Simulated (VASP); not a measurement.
# Ga4TeO (P2/m) in VASP: a series of runs

The runs below take Ga4TeO through single point, with PBE.

Program: VASP 6.6.1. These are calculated values, not measurements. Logs are shortened: lines on timing, memory, paths and dates and some standing lists are left out, and cuts for length are marked.

**1. The cell of the first run**

The structure is monoclinic, space group P2/m (No. 10). The conventional cell has a = 5.174 Å, b = 4.408 Å, c = 6.131 Å, α = 90.00°, β = 92.11°, γ = 90.00°. Within 3.8 Å of Ga (site symmetry m) lie 6 Ga at 2.66 to 3.69 Å and 2 Te at 2.84 to 3.29 Å and 4 O at 3.58 to 3.79 Å. Ga (site symmetry m) has 1 O at 1.81 Å within 2.4 Å. Te (site symmetry 2/m) has 8 Ga at 2.84 to 3.29 Å and 4 O at 3.78 Å within 3.8 Å. O (site symmetry 2/m) has 2 Ga at 1.81 Å within 2.4 Å.

**2. Single point, PBE**

File INCAR:

```
PREC     = Accurate       # precision mode
ENCUT    = 520            # plane-wave cutoff, eV
EDIFF    = 1E-6           # SCF threshold, eV
ISMEAR   = 0              # smearing method
SIGMA    = 0.2            # smearing width, eV
LREAL    = F              # projectors in reciprocal space
LASPH    = T              # aspherical terms in the spheres
NELM     = 60             # most SCF steps
ALGO     = Normal         # electronic algorithm
ISIF     = 2              # what is computed and relaxed
LWAVE    = F              # write WAVECAR
LCHARG   = F              # write CHGCAR
GGA      = PE             # functional
NBANDS   = 41             # bands
```

File KPOINTS:

```
regular mesh
0
Gamma
  6 4 4
```

File POSCAR:

```
Ga4TeO
1.0
    0.0000000000      4.4077147251      0.0000000000
   -5.1409635514      0.0000000000     -0.5806385530
   -0.4632486329      0.0000000000      6.1134757850
Ga Te O
4 1 1
Direct
    0.0000000000      0.5397708447      0.7314429978
    0.5000000000      0.7469405079      0.2873404156
    0.5000000000      0.2530594921      0.7126595844
    0.0000000000      0.4602291553      0.2685570022
    1.0000000000      0.0000000000      0.0000000000
    0.5000000000      1.0000000000      0.5000000000
```

Potentials or basis: VASP PAW PBE potentials, release 64 (Ga_d, Te, O).

Launch:

```sh
$ cat potpaw_PBE.64/Ga_d/POTCAR potpaw_PBE.64/Te/POTCAR potpaw_PBE.64/O/POTCAR > POTCAR
$ mpirun -np 1 vasp_std > vasp.out
```

OUTCAR:

```text
PREC = Accurate
   ENCUT = 520
   EDIFF = 1E-6
   ISMEAR = 0
   LREAL = F
   LASPH = T
   NELM = 60
   ISIF = 2
   GGA = PE

 ion  position               nearest neighbor table
   1  0.000  0.540  0.731-   3 2.66   3 2.66   5 2.84   4 2.85   5 3.29
   2  0.500  0.747  0.287-   6 1.81   4 2.66   4 2.66   5 3.14   5 3.14
   3  0.500  0.253  0.713-   6 1.81   1 2.66   1 2.66   5 3.14   5 3.14
   4  0.000  0.460  0.269-   2 2.66   2 2.66   5 2.84   1 2.85   5 3.29
   5  0.000  0.000  0.000-   1 2.84   4 2.84   3 3.14   2 3.14   2 3.14   3 3.14   1 3.29   4 3.29

   6  0.500  0.000  0.500-   2 1.81   3 1.81

  LATTYP: Found a simple monoclinic cell.
 ALAT       =     5.1736493277
 B/A-ratio  =     0.8519546738
 C/A-ratio  =     1.1850439810
 COS(beta)  =    -0.0368281250

  Lattice vectors:

 A1 = (  -5.1409635514,   0.0000000000,  -0.5806385530)
 A2 = (   0.0000000000,  -4.4077147251,   0.0000000000)
 A3 = (  -0.4632486329,   0.0000000000,   6.1134757850)

Analysis of symmetry for initial positions (statically):
=====================================================================
 Subroutine PRICEL returns:
 Original cell was already a primitive cell.

 Routine SETGRP: Setting up the symmetry group for a
 simple monoclinic supercell.

 Subroutine GETGRP returns: Found  4 space group operations
 (whereof  4 operations were pure point group operations)
 out of a pool of  4 trial point group operations.

The static configuration has the point symmetry C_2h.

Analysis of symmetry for dynamics (positions and initial velocities):
=====================================================================
 Subroutine PRICEL returns:
 Original cell was already a primitive cell.

 Routine SETGRP: Setting up the symmetry group for a
 simple monoclinic supercell.

 Subroutine GETGRP returns: Found  4 space group operations
 (whereof  4 operations were pure point group operations)
 out of a pool of  4 trial point group operations.

The dynamic configuration has the point symmetry C_2h.

 Subroutine INISYM returns: Found  4 space group operations
 (whereof  4 operations are pure point group operations),
 and found     1 'primitive' translations

----------------------------------------------------------------------------------------

                                     Primitive cell

  volume of cell :     139.7163

  direct lattice vectors                    reciprocal lattice vectors
     0.000000000  4.407714725  0.000000000     0.000000000  0.226874937  0.000000000
    -5.140963551  0.000000000 -0.580638553    -0.192865465  0.000000000 -0.014614381
    -0.463248633  0.000000000  6.113475785    -0.018317751  0.000000000  0.162185042

  length of vectors
     4.407714725  5.173649328  6.131001996     0.226874937  0.193418375  0.163216200

  position of ions in fractional coordinates (direct lattice)
     0.000000000  0.539770845  0.731442998
     0.500000000  0.746940508  0.287340416
     0.500000000  0.253059492  0.712659584
     0.000000000  0.460229155  0.268557002
     0.000000000  0.000000000  0.000000000
     0.500000000  0.000000000  0.500000000

  ion indices of the primitive-cell ions
   primitive index   ion index
                 1           1
                 2           2
                 3           3
                 4           4
                 5           5
                 6           6

----------------------------------------------------------------------------------------

 KPOINTS: regular mesh

Automatic generation of k-mesh.
 Grid dimensions read from file:
 generate k-points for:    6    4    4

 Generating k-lattice:

  Cartesian coordinates                     Fractional coordinates (reciprocal lattice)
     0.000000000  0.037812489  0.000000000     0.166666667  0.000000000  0.000000000
    -0.048216366  0.000000000 -0.003653595     0.000000000  0.250000000  0.000000000
    -0.004579438  0.000000000  0.040546261     0.000000000  0.000000000  0.250000000

  Length of vectors
     0.037812489  0.048354594  0.040804050

  Shift w.r.t. Gamma in fractional coordinates (k-lattice)
     0.000000000  0.000000000  0.000000000

 Subroutine IBZKPT returns following result:
 ===========================================

 Found     40 irreducible k-points:

 Following reciprocal coordinates:
            Coordinates               Weight
  0.000000  0.000000  0.000000      1.000000
  0.166667  0.000000  0.000000      2.000000
  0.333333  0.000000  0.000000      2.000000
  0.500000  0.000000  0.000000      1.000000
  0.000000  0.250000 -0.000000      2.000000
  0.166667  0.250000 -0.000000      4.000000
[... 16 lines left out ...]
  0.333333  0.500000  0.250000      4.000000
  0.500000  0.500000  0.250000      2.000000
 [... further k-points ...]
   k-points           NKPTS =     40   k-points in BZ     NKDIM =     40   number of bands    NBANDS=     41
   number of dos      NEDOS =    301   number of ions     NIONS =      6
   total plane-waves  NPLWV =  69120
   dimension x,y,z NGX =    36 NGY =   40 NGZ =   48
   dimension x,y,z NGXF=    72 NGYF=   80 NGZF=   96
   ions per type =               4   1   1
   NGX,Y,Z   is equivalent  to a cutoff of  13.58, 12.85, 13.02 a.u.
   NGXF,Y,Z  is equivalent  to a cutoff of  27.16, 25.71, 26.03 a.u.
 SYSTEM =  unknown system
   PREC   = accura    normal or accurate (medium, high low for compatibility)
   ISTART =      0    job   : 0-new  1-cont  2-samecut
   ICHARG =      2    charge: 1-file 2-atom 10-const
   ISPIN  =      1    spin polarized calculation?
   LNONCOLLINEAR =      F non collinear calculations
   LSORBIT =      F    spin-orbit coupling
   LASPH  =      T    aspherical Exc in radial PAW
   ENCUT  =  520.0 eV  38.22 Ry    6.18 a.u.   8.20  9.62 11.40*2*pi/ulx,y,z
   NELM   =     60;   NELMIN=  2; NELMDL= -5     # of ELM steps
   EDIFF  = 0.1E-05   stopping-criterion for ELM
   LREAL  =      F    real-space projection
[... 7 lines left out ...]
   TEBEG  =    0.0;   TEEND  =   0.0 temperature during run
   PSTRESS=    0.0 pullay stress
   NELECT =      64.0000    total number of electrons
   NUPDOWN=      -1.0000    fix difference up-down
   EMIN   =  10.00;   EMAX   =-10.00  energy-range for DOS
   EFERMI =   0.00;   METHOD = LEGACY
   ISMEAR =     0;   SIGMA  =   0.20  broadening in eV -4-tet -1-fermi 0-gaus
   EFERMI_NEDOS =   21; number of points for ismear=-14 and -15
   IALGO  =     38    algorithm
   IMIX   =      4    mixing-type and parameters
     AMIX     =   0.40;   BMIX     =  1.00
     AMIX_MAG =   1.60;   BMIX_MAG =  1.00
  volume/ion in A,a.u.               =      23.29       157.14
  Fermi-wavevector in a.u.,A,eV,Ry     =   1.261980  2.384796 21.668545  1.592593
  Thomas-Fermi vector in A             =   2.395411
   LORBIT       =      0    0 simple, 1 ext, 2 COOP (PROOUT), +10 PAW based schemes
   GGA     = PE    functional components
   LHFCALC =     F    Hartree Fock is set to
   AEXX    =    0.0000 exact exchange contribution
   IVDW    =     0    specifies the selected vdW correction
   LEPSILON=     F    determine dielectric tensor
   LRPA    =     F    only Hartree local field effects (RPA)
 non-spin polarized calculation
 Gauss-broadening in eV      SIGMA  =   0.20
  energy-cutoff  :      520.00
  volume of cell :      139.72
 maximum number of plane-waves:      3783
 NGX is ok and might be reduce to    36

 number of electron      63.9999983 magnetization

 Free energy of the ion-electron system (eV)
  ---------------------------------------------------
  ext. energy  EPLUGINS =         0.00000000
  ---------------------------------------------------
  free energy    TOTEN  =       -21.67709410 eV

  energy without entropy =      -21.63348836  energy(sigma->0) =      -21.65529123

 E-fermi :   3.9592     XC(G=0):  -9.4306

 val. band max:        3.9584563867   @ k =   0.3333   0.5000   0.5000
 cond. band min:       3.9632837974   @ k =   0.3333   0.2500  -0.0000
 fundamental gap:      0.0048274107
 Fermi energy:         3.9591977583

 k-point     1 :       0.0000    0.0000    0.0000
  band No.  band energies     occupation
      1     -14.7786      2.00000
      2     -11.1878      2.00000
      3     -11.1423      2.00000
      4     -11.1368      2.00000
      5     -11.1330      2.00000
      6     -11.1123      2.00000
[... 33 lines left out ...]
     40       9.4037      0.00000
     41      10.1158      0.00000

 k-point     2 :       0.1667    0.0000    0.0000
  band No.  band energies     occupation
      1     -14.7757      2.00000
      2     -11.1864      2.00000
      3     -11.1509      2.00000
      4     -11.1491      2.00000
      5     -11.1355      2.00000
      6     -11.1114      2.00000
[... 33 lines left out ...]
     40       9.1017      0.00000
     41      10.1158      0.00000

 k-point     3 :       0.3333    0.0000    0.0000
  band No.  band energies     occupation
      1     -14.7697      2.00000
      2     -11.1854      2.00000
      3     -11.1553      2.00000
      4     -11.1514      2.00000
      5     -11.1410      2.00000
      6     -11.1117      2.00000
[... 33 lines left out ...]
     40       9.5486      0.00000
     41      10.0685      0.00000

 k-point     4 :       0.5000    0.0000    0.0000
  band No.  band energies     occupation
      1     -14.7667      2.00000
      2     -11.1858      2.00000
      3     -11.1513      2.00000
      4     -11.1451      2.00000
      5     -11.1407      2.00000
      6     -11.1208      2.00000
[... 825 lines left out ...]
     40       8.9302      0.00000
     41       9.7720      0.00000

 k-point    23 :       0.3333    0.5000    0.2500
  band No.  band energies     occupation
      1     -14.7650      2.00000
      2     -11.1773      2.00000
      3     -11.1526      2.00000
      4     -11.1500      2.00000
      5     -11.1407      2.00000
      6     -11.1076      2.00000
[... 33 lines left out ...]
     40       9.6183      0.00000
     41      10.4793      0.00000

 k-point    24 :       0.5000    0.5000    0.2500
  band No.  band energies     occupation
      1     -14.7625      2.00000
      2     -11.1780      2.00000
      3     -11.1490      2.00000
      4     -11.1471      2.00000
      5     -11.1465      2.00000
      6     -11.1084      2.00000
[... 33 lines left out ...]
     40       9.3567      0.00000
     41      10.8094      0.00000

 [... further k-points ...]

------------------------ aborting loop because EDIFF is reached ----------------------------------------

  FORCE on cell =-STRESS in cart. coord.  units (eV):
  Direction    XX          YY          ZZ          XY          YZ          ZX
  --------------------------------------------------------------------------------------
  -------------------------------------------------------------------------------------
  Total        0.3580277      0.1946805      0.0677767      0.0000000      0.0000000     -0.0594849
  in kB        4.1056317      2.2324714      0.7772197      0.0000000      0.0000000     -0.6821343
  external PRESSURE =       2.3717743 kB  Pullay stress =       0.0000000 kB

 VOLUME and BASIS-vectors are now :
 -----------------------------------------------------------------------------
  energy-cutoff  :      520.00
  volume of cell :      139.72
      direct lattice vectors                 reciprocal lattice vectors
     0.000000000  4.407714725  0.000000000     0.000000000  0.226874937  0.000000000
    -5.140963551  0.000000000 -0.580638553    -0.192865465  0.000000000 -0.014614381
    -0.463248633  0.000000000  6.113475785    -0.018317751  0.000000000  0.162185042

 POSITION                                       TOTAL-FORCE (eV/Angst)
 -----------------------------------------------------------------------------------
     -3.11378      0.00000      4.15825        -0.035396      0.000000     -0.058786
     -3.97310      2.20386      1.32295        -0.050488     -0.000000     -0.003616
     -1.63111      2.20386      4.20989         0.050488     -0.000000      0.003616
     -2.49043      0.00000      1.37459         0.035396     -0.000000      0.058786
      0.00000      0.00000      0.00000        -0.000000     -0.000000     -0.000000
     -0.23162      2.20386      3.05674        -0.000000     -0.000000     -0.000000
 -----------------------------------------------------------------------------------
    total drift:                                0.000000      0.000000      0.000000

  FREE ENERGIE OF THE ION-ELECTRON SYSTEM (eV)
  ---------------------------------------------------
  free  energy   TOTEN  =       -21.6770941013 eV

  energy  without entropy=      -21.6334883598  energy(sigma->0) =      -21.65529123
```

Wall time 2 min (1 thread of Intel Xeon 6975P-C (Granite Rapids), shared host); peak memory 0.37 GiB.

What came out:

```
Free energy            : -21.6771 eV
Pressure               : 0.2 GPa
Largest force          : 0.069 eV/Å
Band gap on the k mesh : zero (bands 32 and 33 overlap by 0.66 eV)
```

Forces on the atoms (eV/Å):
```
Ga  -0.035  0.000 -0.059
Ga  -0.050  0.000 -0.004
Ga   0.050  0.000  0.004
Ga   0.035  0.000  0.059
Te   0.000  0.000  0.000
O    0.000  0.000  0.000
```

Stress tensor (GPa, compression positive):
```
 0.41  0.00 -0.07
 0.00  0.22  0.00
-0.07  0.00  0.08
```

Levels at points of the mesh, in eV from the Fermi level:
| k point | band 29 | band 30 | band 31 | band 32 | band 33 | band 34 | band 35 | band 36 |
| --- | --- | --- | --- | --- | --- | --- | --- | --- |
| (0.00, 0.00, 0.00) | -2.13 | -1.66 | -1.44 | -0.93 | 0.98 | 1.25 | 1.94 | 2.07 |
| (0.50, 0.00, 0.00) | -2.94 | -2.59 | -2.25 | -0.53 | -0.38 | 1.18 | 2.02 | 2.61 |
| (0.00, 0.50, 0.00) | -2.10 | -1.39 | -1.18 | -0.57 | 0.30 | 1.30 | 1.90 | 2.52 |
| (0.50, 0.50, 0.00) | -3.20 | -2.89 | -2.82 | -2.33 | 1.19 | 1.29 | 2.71 | 3.36 |
| (0.00, 0.00, 0.50) | -2.52 | -2.28 | -0.88 | 0.09 | 0.60 | 1.63 | 1.97 | 2.14 |
| (0.50, 0.00, 0.50) | -2.83 | -2.68 | -1.54 | -1.10 | -0.23 | 0.25 | 2.54 | 2.79 |
| (0.00, 0.50, 0.50) | -1.82 | -1.08 | -0.30 | 0.27 | 0.69 | 1.04 | 1.50 | 2.46 |
| (0.50, 0.50, 0.50) | -3.19 | -1.92 | -1.64 | 0.21 | 0.91 | 1.76 | 2.18 | 3.32 |

Caveat: spin-orbit coupling is left out, which moves the levels of the heavy elements.

**3. Single point, PBE**

INCAR, as its differences from that of step 2:

```diff
@@ -4,6 +4,6 @@
 ISMEAR   = 0              # smearing method
-SIGMA    = 0.2            # smearing width, eV
+SIGMA    = 0.1            # smearing width, eV
 LREAL    = F              # projectors in reciprocal space
 LASPH    = T              # aspherical terms in the spheres
-NELM     = 60             # most SCF steps
+NELM     = 100            # most SCF steps
 ALGO     = Normal         # electronic algorithm
```

File KPOINTS:

```
regular mesh
0
Gamma
  6 8 6
```

File POSCAR:

```
Ga4TeO
1.0
    5.1409635514      0.0000000000      0.5806385530
    0.0000000000      4.4077147251      0.0000000000
   -0.4632486329      0.0000000000      6.1134757850
Ga Te O
4 1 1
Direct
    0.4602291553      0.0000000000      0.7314429978
    0.2530594921      0.5000000000      0.2873404156
    0.7469405079      0.5000000000      0.7126595844
    0.5397708447      0.0000000000      0.2685570022
    1.0000000000      0.0000000000      1.0000000000
    1.0000000000      0.5000000000      0.5000000000
```

Potentials or basis: VASP PAW PBE potentials, release 64 (Ga_d, Te, O).

Launch:

```sh
$ cat potpaw_PBE.64/Ga_d/POTCAR potpaw_PBE.64/Te/POTCAR potpaw_PBE.64/O/POTCAR > POTCAR
$ mpirun -np 1 vasp_std > vasp.out
```

It took 5.7 min on 1 thread of Intel Xeon 6975P-C (Granite Rapids), shared host; peak memory 0.58 GiB.

Results (log left out):

| Item | Value |
| --- | --- |
| Free energy | -21.7174 eV |
| Pressure | 0.1 GPa |
| Largest force | 0.031 eV/Å |
| Band gap on the k mesh | zero (bands 32 and 33 overlap by 0.90 eV) |

Forces on the atoms (eV/Å):
```
Ga   0.001  0.000 -0.003
Ga   0.025  0.000 -0.018
Ga  -0.025  0.000  0.018
Ga  -0.001  0.000  0.003
Te   0.000  0.000  0.000
O    0.000  0.000  0.000
```

Stress tensor (GPa, compression positive):
```
 0.09  0.00 -0.07
 0.00  0.01  0.00
-0.07  0.00  0.05
```

Levels at points of the mesh, in eV from the Fermi level:
```tsv
k point	band 29	band 30	band 31	band 32	band 33	band 34	band 35	band 36
(0.00, 0.00, 0.00)	-2.11	-1.64	-1.40	-0.91	1.01	1.28	1.97	2.10
(0.50, 0.00, 0.00)	-2.09	-1.36	-1.16	-0.53	0.33	1.32	1.93	2.56
(0.00, 0.50, 0.00)	-2.92	-2.56	-2.22	-0.49	-0.35	1.21	2.05	2.64
(0.50, 0.50, 0.00)	-3.18	-2.87	-2.78	-2.30	1.21	1.32	2.75	3.39
(0.00, 0.00, 0.50)	-2.50	-2.25	-0.85	0.12	0.63	1.66	2.01	2.17
(0.50, 0.00, 0.50)	-1.79	-1.05	-0.27	0.30	0.72	1.07	1.53	2.48
(0.00, 0.50, 0.50)	-2.82	-2.66	-1.52	-1.08	-0.20	0.28	2.58	2.83
(0.50, 0.50, 0.50)	-3.17	-1.90	-1.62	0.25	0.94	1.80	2.21	3.35
```

Caveat: spin-orbit coupling is left out, which moves the levels of the heavy elements.

The gap in the log of VASP goes by the Fermi energy; the results here count the filled bands.